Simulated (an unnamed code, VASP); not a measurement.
## SiO2: VASP beside the unnamed code

```
Si O
1.0
     0.00000    2.26417    2.26417
     2.26417    0.00000    2.26417
     2.26417    2.26417    0.00000
Si O
1 2
Direct
  0.00000 0.00000 0.00000
  0.25000 0.25000 0.25000
  0.75000 0.75000 0.75000
```

Alike in both runs: task single point; functional PBE-based screened hybrid with a share of 0.35 of exact exchange and HFSCREEN = 0.1; k mesh 4 × 4 × 4; no spin polarisation.

|  | VASP | unnamed code |
| --- | --- | --- |
| version | VASP 6.6.1 | unnamed code |
| potentials or method | VASP PAW PBE potentials, release 64 (Si, O) | plane waves |
| plane-wave cutoff (eV) | 520 | 420 |
| occupations | gaussian, width 0.01 eV | fixed |
| valence electrons in the cell | 16 | 16 |

```tsv
	VASP	unnamed code	unnamed code less VASP
gap on the k mesh at the Fermi level (eV)	4.74	4.75	+0.006
pressure (GPa)	-9.9	-10.0	-0.04
```

VASP's potentials were made for PBE, not for PBE-based screened hybrid. The unnamed code's warnings: stress exchange threshold loose, stress scf threshold loose.

The k mesh is coarse, so the values compare programs but aren't converged.

Time and hardware:

|  | VASP | unnamed code |
| --- | --- | --- |
| wall time | not given | 19 s |
| run on | 1 core | 4 threads |
| processor | Intel Xeon 8259CL | not recorded |
| launch command | `mpirun -np 1 vasp_std > vasp.out` | `dft run input.yaml --threads 4 --pin off --max-ram 3686MiB --backend cpu --events-out ev --progress --plain --runs-dir out` |

Each run was timed once on a host shared with other jobs, which can slow it. A run may also have computed things that aren't shown. The unnamed code was a development build.
